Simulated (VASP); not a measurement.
# CoO (F-43m) in VASP: single point with PBE+U

Aim: the single point of CoO with PBE+U.

All numbers are computed with VASP 6.6.1; they aren't measurements. Logs are shortened: lines on timing, memory, paths and dates and some standing lists are left out, and cuts for length are marked.

### Step 1. The cell of the first run

The structure is cubic, space group F-43m (No. 216). The conventional cell has a = 4.369 Å, b = 4.369 Å, c = 4.369 Å, α = 90.00°, β = 90.00°, γ = 90.00°. Co (site symmetry -43m) has 4 O at 1.89 Å within 2.5 Å. O (site symmetry -43m) has 4 Co at 1.89 Å within 2.5 Å.

### Step 2. Single point, PBE+U

File INCAR:

```
SYSTEM = CoO
  ALGO = Normal
  EDIFF = 1E-6
  ENCUT = 700
  GGA = PE
  GGA_COMPAT = .False.
  ISIF = 2
  ISMEAR = 0
  LASPH = .True.
  LCHARG = .False.
  LDAU = .True.
  LDAUJ = 0 0
  LDAUL = 2 -1
  LDAUPRINT = 1
  LDAUTYPE = 2
  LDAUU = 3.32 0
  LMAXMIX = 4
  LREAL = .False.
  LWAVE = .False.
  NBANDS = 18
  NELM = 200
  PREC = Accurate
  SIGMA = 0.02
```

File KPOINTS:

```
k-points
0
Gamma
  14 14 14
  0 0 0
```

File POSCAR:

```
CoO
1.0
    0.0000000000      2.1843955592      2.1843955592
    2.1843955592      0.0000000000      2.1843955592
    2.1843955592      2.1843955592      0.0000000000
Co O
1 1
Direct
    0.0000000000      0.0000000000      0.0000000000
    0.2500000000      0.2500000000      0.2500000000
```

Potentials or basis: VASP PAW PBE potentials, release 64 (Co_sv, O).

Command:

```sh
cat potpaw_PBE.64/Co_sv/POTCAR potpaw_PBE.64/O/POTCAR > POTCAR
mpirun -np 1 vasp_std > vasp.out
```

OUTCAR:

```text
SYSTEM = CoO
   EDIFF = 1E-6
   ENCUT = 700
   GGA = PE
   ISIF = 2
   ISMEAR = 0
   LASPH = .True.
   LREAL = .False.
   NELM = 200
   PREC = Accurate

 ion  position               nearest neighbor table
   1  0.000  0.000  0.000-   2 1.89   2 1.89   2 1.89   2 1.89
   2  0.250  0.250  0.250-   1 1.89   1 1.89   1 1.89   1 1.89

  LATTYP: Found a face centered cubic cell.
 ALAT       =     4.3687911184

  Lattice vectors:

 A1 = (   0.0000000000,   2.1843955592,   2.1843955592)
 A2 = (   2.1843955592,   0.0000000000,   2.1843955592)
 A3 = (   2.1843955592,   2.1843955592,   0.0000000000)

Analysis of symmetry for initial positions (statically):
=====================================================================
 Subroutine PRICEL returns:
 Original cell was already a primitive cell.

 Routine SETGRP: Setting up the symmetry group for a
 face centered cubic supercell.

 Subroutine GETGRP returns: Found 24 space group operations
 (whereof 24 operations were pure point group operations)
 out of a pool of 48 trial point group operations.

The static configuration has the point symmetry T_d .

Analysis of symmetry for dynamics (positions and initial velocities):
=====================================================================
 Subroutine PRICEL returns:
 Original cell was already a primitive cell.

 Routine SETGRP: Setting up the symmetry group for a
 face centered cubic supercell.

 Subroutine GETGRP returns: Found 24 space group operations
 (whereof 24 operations were pure point group operations)
 out of a pool of 48 trial point group operations.

The dynamic configuration has the point symmetry T_d .

 Subroutine INISYM returns: Found 24 space group operations
 (whereof 24 operations are pure point group operations),
 and found     1 'primitive' translations

----------------------------------------------------------------------------------------

                                     Primitive cell

  volume of cell :      20.8461

  direct lattice vectors                    reciprocal lattice vectors
     0.000000000  2.184395559  2.184395559    -0.228896272  0.228896272  0.228896272
     2.184395559  0.000000000  2.184395559     0.228896272 -0.228896272  0.228896272
     2.184395559  2.184395559  0.000000000     0.228896272  0.228896272 -0.228896272

  length of vectors
     3.089201825  3.089201825  3.089201825     0.396459973  0.396459973  0.396459973

  position of ions in fractional coordinates (direct lattice)
     0.000000000  0.000000000  0.000000000
     0.250000000  0.250000000  0.250000000

  ion indices of the primitive-cell ions
   primitive index   ion index
                 1           1
                 2           2

----------------------------------------------------------------------------------------

 KPOINTS: k-points

Automatic generation of k-mesh.
 Grid dimensions read from file:
 generate k-points for:   14   14   14

 Generating k-lattice:

  Cartesian coordinates                     Fractional coordinates (reciprocal lattice)
    -0.016349734  0.016349734  0.016349734     0.071428571  0.000000000  0.000000000
     0.016349734 -0.016349734  0.016349734     0.000000000  0.071428571  0.000000000
     0.016349734  0.016349734 -0.016349734     0.000000000  0.000000000  0.071428571

  Length of vectors
     0.028318569  0.028318569  0.028318569

  Shift w.r.t. Gamma in fractional coordinates (k-lattice)
     0.000000000  0.000000000  0.000000000

 Subroutine IBZKPT returns following result:
 ===========================================

 Found    104 irreducible k-points:

 Following reciprocal coordinates:
            Coordinates               Weight
  0.000000  0.000000  0.000000      1.000000
  0.071429  0.000000  0.000000      8.000000
  0.142857  0.000000  0.000000      8.000000
  0.214286  0.000000  0.000000      8.000000
  0.285714  0.000000  0.000000      8.000000
  0.357143  0.000000  0.000000      8.000000
[... 16 lines left out ...]
  0.214286  0.142857  0.000000     24.000000
  0.285714  0.142857  0.000000     24.000000
 [... further k-points ...]
   k-points           NKPTS =    104   k-points in BZ     NKDIM =    104   number of bands    NBANDS=     18
   number of dos      NEDOS =    301   number of ions     NIONS =      2
   total plane-waves  NPLWV =  21952
   dimension x,y,z NGX =    28 NGY =   28 NGZ =   28
   dimension x,y,z NGXF=    56 NGYF=   56 NGZF=   56
   ions per type =               1   1
   NGX,Y,Z   is equivalent  to a cutoff of  15.07, 15.07, 15.07 a.u.
   NGXF,Y,Z  is equivalent  to a cutoff of  30.14, 30.14, 30.14 a.u.
 SYSTEM =  CoO
   PREC   = accura    normal or accurate (medium, high low for compatibility)
   ISTART =      0    job   : 0-new  1-cont  2-samecut
   ICHARG =      2    charge: 1-file 2-atom 10-const
   ISPIN  =      1    spin polarized calculation?
   LNONCOLLINEAR =      F non collinear calculations
   LSORBIT =      F    spin-orbit coupling
   LASPH  =      T    aspherical Exc in radial PAW
   ENCUT  =  700.0 eV  51.45 Ry    7.17 a.u.   6.66  6.66  6.66*2*pi/ulx,y,z
   NELM   =    200;   NELMIN=  2; NELMDL= -5     # of ELM steps
   EDIFF  = 0.1E-05   stopping-criterion for ELM
   LREAL  =      F    real-space projection
   EDIFFG = 0.1E-04   stopping-criterion for IOM
   NSW    =      0    number of steps for IOM
   IBRION =     -1    ionic relax: 0-MD 1-quasi-New 2-CG
   NFREE  =      0    steps in history (QN), initial steepest desc. (CG)
   ISIF   =      2    stress and relaxation
   ISYM   =      2    0-nonsym 1-usesym 2-fastsym
   POTIM  = 0.5000    time-step for ionic-motion
   TEBEG  =    0.0;   TEEND  =   0.0 temperature during run
   PSTRESS=    0.0 pullay stress
   NELECT =      23.0000    total number of electrons
   NUPDOWN=      -1.0000    fix difference up-down
   EMIN   =  10.00;   EMAX   =-10.00  energy-range for DOS
   EFERMI =   0.00;   METHOD = LEGACY
   ISMEAR =     0;   SIGMA  =   0.02  broadening in eV -4-tet -1-fermi 0-gaus
   EFERMI_NEDOS =   21; number of points for ismear=-14 and -15
   IALGO  =     38    algorithm
   IMIX   =      4    mixing-type and parameters
     AMIX     =   0.40;   BMIX     =  1.00
     AMIX_MAG =   1.60;   BMIX_MAG =  1.00
  volume/ion in A,a.u.               =      10.42        70.34
  Fermi-wavevector in a.u.,A,eV,Ry     =   1.691646  3.196747 38.935333  2.861666
  Thomas-Fermi vector in A             =   2.773375
   LORBIT       =      0    0 simple, 1 ext, 2 COOP (PROOUT), +10 PAW based schemes
 LDA+U is selected, type is set to LDAUTYPE =  2
   angular momentum for each species LDAUL =     2   -1
   U (eV)           for each species LDAUU =   3.3  0.0
   J (eV)           for each species LDAUJ =   0.0  0.0
   GGA     = PE    functional components
   LHFCALC =     F    Hartree Fock is set to
   AEXX    =    0.0000 exact exchange contribution
   IVDW    =     0    specifies the selected vdW correction
   LEPSILON=     F    determine dielectric tensor
   LRPA    =     F    only Hartree local field effects (RPA)
 non-spin polarized calculation
 Gauss-broadening in eV      SIGMA  =   0.02
  energy-cutoff  :      700.00
  volume of cell :       20.85
 maximum number of plane-waves:       899
   NGX = 13   NGY = 13   NGZ = 13

atom =   1  type =  1  l = 2

 onsite density matrix

spin component  1

  0.5683 -0.0000  0.0000 -0.0000 -0.0000
 -0.0000  0.5683 -0.0000 -0.0000  0.0000
  0.0000 -0.0000  0.8652 -0.0000  0.0000
 -0.0000 -0.0000 -0.0000  0.5683  0.0000
 -0.0000  0.0000  0.0000  0.0000  0.8652

spin component  2

  0.5683 -0.0000  0.0000 -0.0000 -0.0000
 -0.0000  0.5683 -0.0000 -0.0000  0.0000
  0.0000 -0.0000  0.8652 -0.0000  0.0000
 -0.0000 -0.0000 -0.0000  0.5683  0.0000
 -0.0000  0.0000  0.0000  0.0000  0.8652

 occupancies and eigenvectors

  o =  0.5683  v =  1.0000  0.0000  0.0000  0.0000  0.0000  0.0000  0.0000  0.0000  0.0000  0.0000      0.0000  0.0000  0.0000  0.0000  0.0000  0.0000  0.0000  0.0000  0.0000  0.0000
  o =  0.5683  v =  0.0000  0.0000  0.0000  0.0000  0.0000  1.0000  0.0000  0.0000  0.0000  0.0000      0.0000  0.0000  0.0000  0.0000  0.0000  0.0000  0.0000  0.0000  0.0000  0.0000
  o =  0.5683  v =  0.0000  0.9957  0.0000  0.0925 -0.0000  0.0000  0.0000  0.0000  0.0000  0.0000      0.0000  0.0000  0.0000  0.0000  0.0000  0.0000  0.0000  0.0000  0.0000  0.0000
  o =  0.5683  v =  0.0000  0.0000  0.0000  0.0000  0.0000  0.0000  0.9957  0.0000  0.0925 -0.0000      0.0000  0.0000  0.0000  0.0000  0.0000  0.0000  0.0000  0.0000  0.0000  0.0000
  o =  0.5683  v =  0.0000 -0.0925  0.0000  0.9957  0.0000  0.0000  0.0000  0.0000  0.0000  0.0000      0.0000  0.0000  0.0000  0.0000  0.0000  0.0000  0.0000  0.0000  0.0000  0.0000
  o =  0.5683  v =  0.0000  0.0000  0.0000  0.0000  0.0000  0.0000 -0.0925  0.0000  0.9957  0.0000      0.0000  0.0000  0.0000  0.0000  0.0000  0.0000  0.0000  0.0000  0.0000  0.0000
  o =  0.8652  v =  0.0000  0.0000  0.0000  0.0000  0.0000  0.0000  0.0000 -0.9972  0.0000  0.0744      0.0000  0.0000  0.0000  0.0000  0.0000  0.0000  0.0000  0.0000  0.0000  0.0000
  o =  0.8652  v =  0.0000  0.0000 -0.9972  0.0000  0.0744  0.0000  0.0000  0.0000  0.0000  0.0000      0.0000  0.0000  0.0000  0.0000  0.0000  0.0000  0.0000  0.0000  0.0000  0.0000
  o =  0.8652  v =  0.0000  0.0000  0.0000  0.0000  0.0000  0.0000  0.0000  0.0744 -0.0000  0.9972      0.0000  0.0000  0.0000  0.0000  0.0000  0.0000  0.0000  0.0000  0.0000  0.0000
  o =  0.8652  v =  0.0000  0.0000  0.0744 -0.0000  0.9972  0.0000  0.0000  0.0000  0.0000  0.0000      0.0000  0.0000  0.0000  0.0000  0.0000  0.0000  0.0000  0.0000  0.0000  0.0000

 number of electron      22.9999993 magnetization

 Free energy of the ion-electron system (eV)
  ---------------------------------------------------
  ext. energy  EPLUGINS =         0.00000000
  ---------------------------------------------------
  free energy    TOTEN  =        -9.83595982 eV

  energy without entropy =       -9.83532883  energy(sigma->0) =       -9.83564433

 E-fermi :   8.1495     XC(G=0): -11.9843

 val. band max:        8.1442486345   @ k =   0.3571   0.3571   0.0000
 cond. band min:       8.1508998303   @ k =  -0.3571   0.3571   0.0000
 fundamental gap:      0.0066511959
 Fermi energy:         8.1495157905

 k-point     1 :       0.0000    0.0000    0.0000
  band No.  band energies     occupation
      1     -86.7195      2.00000
      2     -50.0302      2.00000
      3     -50.0302      2.00000
      4     -50.0302      2.00000
      5     -12.8729      2.00000
      6       1.6443      2.00000
[... 10 lines left out ...]
     17      23.2031      0.00000
     18      29.2509      0.00000
[... 463 lines left out ...]
 k-point    24 :       0.2857    0.1429    0.0000
  band No.  band energies     occupation
      1     -86.7177      2.00000
      2     -50.0481      2.00000
      3     -50.0353      2.00000
      4     -50.0350      2.00000
      5     -12.4462      2.00000
      6       0.7429      2.00000
[... 10 lines left out ...]
     17      22.8066      0.00000
     18      25.0363      0.00000

 [... further k-points ...]
[... 5 lines left out ...]
  --------------------------------------------------------------------------------------
  -------------------------------------------------------------------------------------
  Total       -0.1789252     -0.1789252     -0.1789252      0.0000000      0.0000000      0.0000000
  in kB      -13.7517566    -13.7517566    -13.7517566      0.0000000      0.0000000      0.0000000
  external PRESSURE =     -13.7517566 kB  Pullay stress =       0.0000000 kB

 VOLUME and BASIS-vectors are now :
 -----------------------------------------------------------------------------
  energy-cutoff  :      700.00
  volume of cell :       20.85
      direct lattice vectors                 reciprocal lattice vectors
     0.000000000  2.184395559  2.184395559    -0.228896272  0.228896272  0.228896272
     2.184395559  0.000000000  2.184395559     0.228896272 -0.228896272  0.228896272
     2.184395559  2.184395559  0.000000000     0.228896272  0.228896272 -0.228896272

 POSITION                                       TOTAL-FORCE (eV/Angst)
 -----------------------------------------------------------------------------------
      0.00000      0.00000      0.00000        -0.000000      0.000000      0.000000
      1.09220      1.09220      1.09220         0.000000     -0.000000     -0.000000
 -----------------------------------------------------------------------------------
    total drift:                                0.000000      0.000000     -0.000000

  FREE ENERGIE OF THE ION-ELECTRON SYSTEM (eV)
  ---------------------------------------------------
  free  energy   TOTEN  =        -9.8359598211 eV

  energy  without entropy=       -9.8353288309  energy(sigma->0) =       -9.83564433
```

Wall time 53 s (1 thread of Intel Xeon Platinum 8488C (Sapphire Rapids), shared host); peak memory 0.19 GiB.

Results:

- Free energy: -9.8360 eV
- Pressure: -1.4 GPa
- Band gap on the k mesh: zero (an odd number of electrons rules out a gap without spin polarisation)

Eigenvalues of the final occupation matrices:
```tsv
site	spin	trace	eigenvalues
site 1 d	1	3.44	0.57 0.57 0.57 0.87 0.87
site 1 d	2	3.44	0.57 0.57 0.57 0.87 0.87
```

Caveat: an odd number of electrons without spin polarisation forces a metal; a magnetic or distorted state may lie lower; the run has no spin polarisation; U without spin polarisation on a metal has little footing. Spin polarisation is off, so any magnetic state and its effect on volume and gap are missing.
